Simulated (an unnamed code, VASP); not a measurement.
CsBe3Ag: VASP beside the unnamed code

File INCAR:

```
PREC     = Accurate       # precision mode
ENCUT    = 600            # plane-wave cutoff, eV
EDIFF    = 1E-6           # SCF threshold, eV
ISMEAR   = 0              # smearing method
SIGMA    = 0.1            # smearing width, eV
LREAL    = F              # projectors in reciprocal space
LASPH    = T              # aspherical terms in the spheres
NELM     = 60             # most SCF steps
ALGO     = Fast           # electronic algorithm
ISIF     = 3              # what is computed and relaxed
LWAVE    = F              # write WAVECAR
LCHARG   = F              # write CHGCAR
GGA      = PE             # functional
IBRION   = 2              # ionic algorithm
NSW      = 90             # ionic steps
EDIFFG   = -0.04          # ionic threshold
```

The input KPOINTS:

```
regular mesh
0
Gamma
  4 4 4
```

The input POSCAR:

```
CsBe3Ag
1.0
    4.0839783700      0.0000000000      0.0000000000
    0.0000000000      4.2645864900      0.0000000000
    0.0000000000      0.0000000000      5.7797936400
Cs Be Ag
1 3 1
Direct
    0.5000000000      0.5000000000      0.5000000000
    0.0000000000      0.5000000000      0.3082385600
    0.0000000000      0.5000000000      0.6917614400
    0.0000000000      0.0000000000      0.0000000000
    0.0000000000      0.5000000000      0.0000000000
```

Input for the unnamed code:

```yaml
crystal:
  lattice:
    - [4.08397837, 0.0, 0.0]
    - [0.0, 4.26458649, 0.0]
    - [0.0, 0.0, 5.77979364]
  atoms:
    - { symbol: Cs, position: [0.5, 0.5, 0.5] }
    - { symbol: Be, position: [0.0, 0.5, 0.30823856] }
    - { symbol: Be, position: [0.0, 0.5, 0.69176144] }
    - { symbol: Be, position: [0.0, 0.0, 0.0] }
    - { symbol: Ag, position: [0.0, 0.5, 0.0] }
basis:
  ecutwfc: 420
kpoints:
  mp_grid: { grid: [4, 4, 4] }
hamiltonian:
  xc: pbe
scf:
  occupations: { method: gaussian, width: 0.1 }
  lower_state_search: "off"
output:
  forces: true
  stress: true
  eigenvalues: true
relax:
  adjacent_minimum: "off"
  f_tol: 0.04
  max_steps: 70
  cell: { stress_tol: 0.4 }
```

Alike in both runs: task relaxation of cell and atoms; functional PBE; k mesh 4 × 4 × 4; occupations gaussian, width 0.1 eV; no spin polarisation.

|  | VASP | unnamed code |
| --- | --- | --- |
| version | VASP 6.6.1 | unnamed code |
| potentials or method | VASP PAW PBE potentials, release 64 (Cs_sv, Be, Ag), cutoff 600 eV | scalar-relativistic, plane waves, PAW |
| valence electrons in the cell | 26 | 34 |

VASP gave:

- gap on the k mesh at the Fermi level, each at its own relaxed structure (eV): none
- relaxed volume (Å³/atom): 38.02
- relaxed length of the cell vector where the two differ most in proportion (Å): 6.643

Task: What did the unnamed code give for the same quantities?

Result: gap on the k mesh at the Fermi level, each at its own relaxed structure (eV): none; relaxed volume (Å³/atom): 38.64; relaxed length of the cell vector where the two differ most in proportion (Å): 6.757.

A gap of «none» marks a metal or a gap that the smearing closes. VASP's potentials hold 26 valence electrons a cell and the unnamed code's 34, so a difference there can come from the potentials and not from the codes.

The k mesh is coarse, so the values compare programs but aren't converged. Spin-orbit coupling is off throughout. Noted on VASP's run: the volume moved by over 15 %.

Time and hardware:

- unnamed code: 65 s of wall time on 1 thread of an Intel Xeon 6975P-C (Granite Rapids), started by `dft run input.yaml --threads 1 --pin off --max-ram 2560MiB --backend cpu --events-out ev --progress --plain --runs-dir out`.

Each run was timed once on a host shared with other jobs, which can slow it. The unnamed code's time covers its whole relaxation, of 20 steps. The unnamed code was a development build.
